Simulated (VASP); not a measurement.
# TiCo (Pm-3m) in VASP: settings compared

The runs below take TiCo through single point, with PBEsol+D3(BJ), PBEsol+D4, PBE.

Program: VASP 6.6.1. These are calculated values, not measurements. Logs are shortened: lines on timing, memory, paths and dates and some standing lists are left out, and cuts for length are marked.

**1. The cell of the first run**

It takes space group Pm-3m (No. 221, cubic). The conventional cell has a = 2.902 Å, b = 2.902 Å, c = 2.902 Å, α = 90.00°, β = 90.00°, γ = 90.00°. Within 3.3 Å of Co (site symmetry m-3m) lie 8 Ti at 2.51 Å and 6 Co at 2.90 Å. Within 3.3 Å of Ti (site symmetry m-3m) lie 8 Co at 2.51 Å and 6 Ti at 2.90 Å.

**2. Single point, PBEsol+D3(BJ), collinear spin, ferromagnetic start**

The input, INCAR:

```
ALGO = Normal
EDIFF = 1E-6
ENCUT = 520
GGA = PS
ISIF = 2
ISMEAR = -1
ISPIN = 2
IVDW = 12
LASPH = True
LCHARG = False
LMAXMIX = 4
LORBIT = 11
LREAL = False
LWAVE = False
MAGMOM = 2 1
NBANDS = 22
NELM = 150
PREC = Accurate
SIGMA = 0.05
```

The input, KPOINTS:

```
k-points
0
Gamma
  9 9 9
```

The input, POSCAR:

```
TiCo
1.0
    2.9019290846      0.0000000000      0.0000000000
    0.0000000000      2.9019290846      0.0000000000
    0.0000000000      0.0000000000      2.9019290846
Co Ti
1 1
Direct
    0.5000000000      0.5000000000      0.5000000000
    0.0000000000      0.0000000000      0.0000000000
```

Potentials or basis: VASP PAW PBE potentials, release 64 (Co, Ti_sv).

On the command line:

```bash
> cat potpaw_PBE.64/Co/POTCAR potpaw_PBE.64/Ti_sv/POTCAR > POTCAR
> mpirun -np 1 vasp_std > vasp.out
```

OUTCAR:

```text
EDIFF = 1E-6
   ENCUT = 520
   GGA = PS
   ISIF = 2
   ISMEAR = -1
   ISPIN = 2
   IVDW = 12
   LASPH = True
   LORBIT = 11
   LREAL = False
   NELM = 150
   PREC = Accurate
 IVDW          = 12

 ion  position               nearest neighbor table
   1  0.500  0.500  0.500-   2 2.51   2 2.51   2 2.51   2 2.51   2 2.51   2 2.51   2 2.51   2 2.51

   2  0.000  0.000  0.000-   1 2.51   1 2.51   1 2.51   1 2.51   1 2.51   1 2.51   1 2.51   1 2.51

  LATTYP: Found a simple cubic cell.
 ALAT       =     2.9019290846

  Lattice vectors:

 A1 = (   2.9019290846,   0.0000000000,   0.0000000000)
 A2 = (   0.0000000000,   2.9019290846,   0.0000000000)
 A3 = (   0.0000000000,   0.0000000000,   2.9019290846)

Analysis of symmetry for initial positions (statically):
=====================================================================
 Subroutine PRICEL returns:
 Original cell was already a primitive cell.

 Routine SETGRP: Setting up the symmetry group for a
 simple cubic supercell.

 Subroutine GETGRP returns: Found 48 space group operations
 (whereof 48 operations were pure point group operations)
 out of a pool of 48 trial point group operations.

The static configuration has the point symmetry O_h .

Analysis of symmetry for dynamics (positions and initial velocities):
=====================================================================
 Subroutine PRICEL returns:
 Original cell was already a primitive cell.

 Routine SETGRP: Setting up the symmetry group for a
 simple cubic supercell.

 Subroutine GETGRP returns: Found 48 space group operations
 (whereof 48 operations were pure point group operations)
 out of a pool of 48 trial point group operations.

The dynamic configuration has the point symmetry O_h .

Analysis of structural, dynamic, and magnetic symmetry:
=====================================================================
 Subroutine PRICEL returns:
 Original cell was already a primitive cell.

 Routine SETGRP: Setting up the symmetry group for a
 simple cubic supercell.

 Subroutine GETGRP returns: Found 48 space group operations
 (whereof 48 operations were pure point group operations)
 out of a pool of 48 trial point group operations.

The overall configuration has the point symmetry O_h .

 Subroutine INISYM returns: Found 48 space group operations
 (whereof 48 operations are pure point group operations),
 and found     1 'primitive' translations

----------------------------------------------------------------------------------------

                                     Primitive cell

  volume of cell :      24.4377

  direct lattice vectors                    reciprocal lattice vectors
     2.901929085  0.000000000  0.000000000     0.344598359  0.000000000  0.000000000
     0.000000000  2.901929085  0.000000000     0.000000000  0.344598359  0.000000000
     0.000000000  0.000000000  2.901929085     0.000000000  0.000000000  0.344598359

  length of vectors
     2.901929085  2.901929085  2.901929085     0.344598359  0.344598359  0.344598359

  position of ions in fractional coordinates (direct lattice)
     0.500000000  0.500000000  0.500000000
     0.000000000  0.000000000  0.000000000

  ion indices of the primitive-cell ions
   primitive index   ion index
                 1           1
                 2           2

----------------------------------------------------------------------------------------

 KPOINTS: k-points

Automatic generation of k-mesh.
 Grid dimensions read from file:
 generate k-points for:    9    9    9

 Generating k-lattice:

  Cartesian coordinates                     Fractional coordinates (reciprocal lattice)
     0.038288707  0.000000000  0.000000000     0.111111111  0.000000000  0.000000000
     0.000000000  0.038288707  0.000000000     0.000000000  0.111111111  0.000000000
     0.000000000  0.000000000  0.038288707     0.000000000  0.000000000  0.111111111

  Length of vectors
     0.038288707  0.038288707  0.038288707

  Shift w.r.t. Gamma in fractional coordinates (k-lattice)
     0.000000000  0.000000000  0.000000000

 Subroutine IBZKPT returns following result:
 ===========================================

 Found     35 irreducible k-points:

 Following reciprocal coordinates:
            Coordinates               Weight
  0.000000  0.000000  0.000000      1.000000
  0.111111  0.000000  0.000000      6.000000
  0.222222  0.000000  0.000000      6.000000
  0.333333  0.000000  0.000000      6.000000
  0.444444  0.000000  0.000000      6.000000
  0.111111  0.111111  0.000000     12.000000
[... 16 lines left out ...]
  0.333333  0.333333  0.111111     24.000000
  0.444444  0.333333  0.111111     48.000000
 [... further k-points ...]
   k-points           NKPTS =     35   k-points in BZ     NKDIM =     35   number of bands    NBANDS=     22
   number of dos      NEDOS =    301   number of ions     NIONS =      2
   total plane-waves  NPLWV =  13824
   dimension x,y,z NGX =    24 NGY =   24 NGZ =   24
   dimension x,y,z NGXF=    48 NGYF=   48 NGZF=   48
   ions per type =               1   1
   NGX,Y,Z   is equivalent  to a cutoff of  13.75, 13.75, 13.75 a.u.
   NGXF,Y,Z  is equivalent  to a cutoff of  27.50, 27.50, 27.50 a.u.
 SYSTEM =  unknown system
   PREC   = accura    normal or accurate (medium, high low for compatibility)
   ISTART =      0    job   : 0-new  1-cont  2-samecut
   ICHARG =      2    charge: 1-file 2-atom 10-const
   ISPIN  =      2    spin polarized calculation?
   LNONCOLLINEAR =      F non collinear calculations
   LSORBIT =      F    spin-orbit coupling
   LASPH  =      T    aspherical Exc in radial PAW
   ENCUT  =  520.0 eV  38.22 Ry    6.18 a.u.   5.40  5.40  5.40*2*pi/ulx,y,z
   NELM   =    150;   NELMIN=  2; NELMDL= -5     # of ELM steps
   EDIFF  = 0.1E-05   stopping-criterion for ELM
   LREAL  =      F    real-space projection
   EDIFFG = 0.1E-04   stopping-criterion for IOM
   NSW    =      0    number of steps for IOM
   IBRION =     -1    ionic relax: 0-MD 1-quasi-New 2-CG
   NFREE  =      0    steps in history (QN), initial steepest desc. (CG)
   ISIF   =      2    stress and relaxation
   ISYM   =      2    0-nonsym 1-usesym 2-fastsym
   POTIM  = 0.5000    time-step for ionic-motion
   TEBEG  =    0.0;   TEEND  =   0.0 temperature during run
   PSTRESS=    0.0 pullay stress
   NELECT =      21.0000    total number of electrons
   NUPDOWN=      -1.0000    fix difference up-down
   EMIN   =  10.00;   EMAX   =-10.00  energy-range for DOS
   EFERMI =   0.00;   METHOD = LEGACY
   ISMEAR =    -1;   SIGMA  =   0.05  broadening in eV -4-tet -1-fermi 0-gaus
   EFERMI_NEDOS =   21; number of points for ismear=-14 and -15
   IALGO  =     38    algorithm
   IMIX   =      4    mixing-type and parameters
     AMIX     =   0.40;   BMIX     =  1.00
     AMIX_MAG =   1.60;   BMIX_MAG =  1.00
  volume/ion in A,a.u.               =      12.22        82.46
  Fermi-wavevector in a.u.,A,eV,Ry     =   1.556424  2.941214 32.959492  2.422454
  Thomas-Fermi vector in A             =   2.660221
   LORBIT       =     11    0 simple, 1 ext, 2 COOP (PROOUT), +10 PAW based schemes
   GGA     = PS    functional components
   LHFCALC =     F    Hartree Fock is set to
   AEXX    =    0.0000 exact exchange contribution
   IVDW    =    12    specifies the selected vdW correction
   LEPSILON=     F    determine dielectric tensor
   LRPA    =     F    only Hartree local field effects (RPA)
 spin polarized calculation
  energy-cutoff  :      520.00
  volume of cell :       24.44
 maximum number of plane-waves:       691
 NGX is ok and might be reduce to    24

 number of electron      21.0000014 magnetization       0.5240569

 Free energy of the ion-electron system (eV)
  ---------------------------------------------------
  ext. energy  EPLUGINS =         0.00000000
  ---------------------------------------------------
  free energy    TOTEN  =       -16.89899646 eV

  energy without entropy =      -16.88322899  energy(sigma->0) =      -16.89111273

 E-fermi :  10.9417     XC(G=0): -13.2020

 val. band max:       10.9326923349   @ k =   0.3333   0.1111   0.0000
 cond. band min:      10.9436080890   @ k =   0.4444   0.4444   0.3333
 fundamental gap:      0.0109157541
 Fermi energy:        10.9416705684

 spin component 1

 k-point     1 :       0.0000    0.0000    0.0000
  band No.  band energies     occupation
      1     -45.8842      1.00000
      2     -22.0460      1.00000
      3     -22.0460      1.00000
      4     -22.0460      1.00000
      5       2.8664      1.00000
      6       6.4642      1.00000
[... 14 lines left out ...]
     21      32.0960      0.00000
     22      32.5110      0.00000
[... 552 lines left out ...]
  band No.  band energies     occupation
      1     -45.8024      1.00000
      2     -22.3881      1.00000
      3     -22.2934      1.00000
      4     -22.0329      1.00000
      5       6.3933      1.00000
      6       7.0315      1.00000
[... 14 lines left out ...]
     21      28.6174      0.00000
     22      31.9645      0.00000

 [... further k-points ...]

 spin component 2

 k-point     1 :       0.0000    0.0000    0.0000
  band No.  band energies     occupation
      1     -45.8853      1.00000
      2     -22.0477      1.00000
      3     -22.0477      1.00000
      4     -22.0477      1.00000
      5       2.8850      1.00000
      6       6.8212      1.00000
[... 14 lines left out ...]
     21      32.2003      0.00000
     22      32.4742      0.00000
[... 552 lines left out ...]
  band No.  band energies     occupation
      1     -45.8032      1.00000
      2     -22.3913      1.00000
      3     -22.2963      1.00000
      4     -22.0347      1.00000
      5       6.5861      1.00000
      6       7.2171      1.00000
[... 14 lines left out ...]
     21      28.6674      0.00000
     22      31.9775      0.00000

 [... further k-points ...]

------------------------ aborting loop because EDIFF is reached ----------------------------------------

 Edisp (eV)   -1.12860

 E8    (eV) :    -0.7734

  FORCE on cell =-STRESS in cart. coord.  units (eV):
  Direction    XX          YY          ZZ          XY          YZ          ZX
  --------------------------------------------------------------------------------------
  -------------------------------------------------------------------------------------
  Total      -0.12422    -0.12422    -0.12422    -0.00000     0.00000    -0.00000
  in kB      -8.14437    -8.14437    -8.14437    -0.00000     0.00000    -0.00000
  external pressure =       -8.14 kB  Pullay stress =        0.00 kB

 VOLUME and BASIS-vectors are now :
 -----------------------------------------------------------------------------
  energy-cutoff  :      520.00
  volume of cell :       24.44
      direct lattice vectors                 reciprocal lattice vectors
     2.901929085  0.000000000  0.000000000     0.344598359  0.000000000  0.000000000
     0.000000000  2.901929085  0.000000000     0.000000000  0.344598359  0.000000000
     0.000000000  0.000000000  2.901929085     0.000000000  0.000000000  0.344598359

 POSITION                                       TOTAL-FORCE (eV/Angst)
 -----------------------------------------------------------------------------------
      1.45096      1.45096      1.45096         0.000000      0.000000      0.000000
      0.00000      0.00000      0.00000         0.000000      0.000000      0.000000
 -----------------------------------------------------------------------------------
    total drift:                                0.000000      0.000000     -0.000000

  FREE ENERGIE OF THE ION-ELECTRON SYSTEM (eV)
  ---------------------------------------------------
  free  energy   TOTEN  =       -18.0275926225 eV

  energy  without entropy=      -18.0118251503  energy(sigma->0) =      -18.01970889

 total charge

# of ion       s       p       d       tot
------------------------------------------
    1        0.559   0.504   7.383   8.446
    2        2.269   6.211   1.940  10.421
--------------------------------------------------
tot          2.828   6.715   9.323  18.867

 magnetization (x)

# of ion       s       p       d       tot
------------------------------------------
    1        0.023  -0.003   0.535   0.554
    2       -0.001  -0.007  -0.003  -0.012
--------------------------------------------------
tot          0.021  -0.010   0.531   0.542
```

Run time: 20 s. Hardware: 1 thread of Intel Xeon Platinum 8488C (Sapphire Rapids), shared host; peak memory 0.17 GiB.

What came out:

```yaml
Free_energy: -18.0276 eV
Pressure: -0.8 GPa
Net_moment: 0.52 μB per cell
Site_moments: Co +0.55; Ti -0.01 μB
Valence_electrons_inside_the_program's_atomic_spheres: Co 8.45; Ti 10.42
Dispersion_energy_per_atom: -0.564 eV
```

Levels at points of the mesh, in eV from the Fermi level:
Spin up:
| k point | band 6 | band 7 | band 8 | band 9 | band 10 | band 11 | band 12 | band 13 | band 14 | band 15 |
| --- | --- | --- | --- | --- | --- | --- | --- | --- | --- | --- |
| (0.00, 0.00, 0.00) | -4.48 | -4.48 | -1.86 | -1.86 | -1.86 | 0.64 | 0.64 | 2.99 | 2.99 | 2.99 |
Spin down:
| k point | band 7 | band 8 | band 9 | band 10 | band 11 | band 12 | band 13 | band 14 |
| --- | --- | --- | --- | --- | --- | --- | --- | --- |
| (0.00, 0.00, 0.00) | -4.12 | -1.52 | -1.52 | -1.52 | 0.97 | 0.97 | 3.06 | 3.06 |

Caveat: the PAW data sets were made with another functional, which shifts forces and pressure a little.

(Continued in part 2 of 2.)
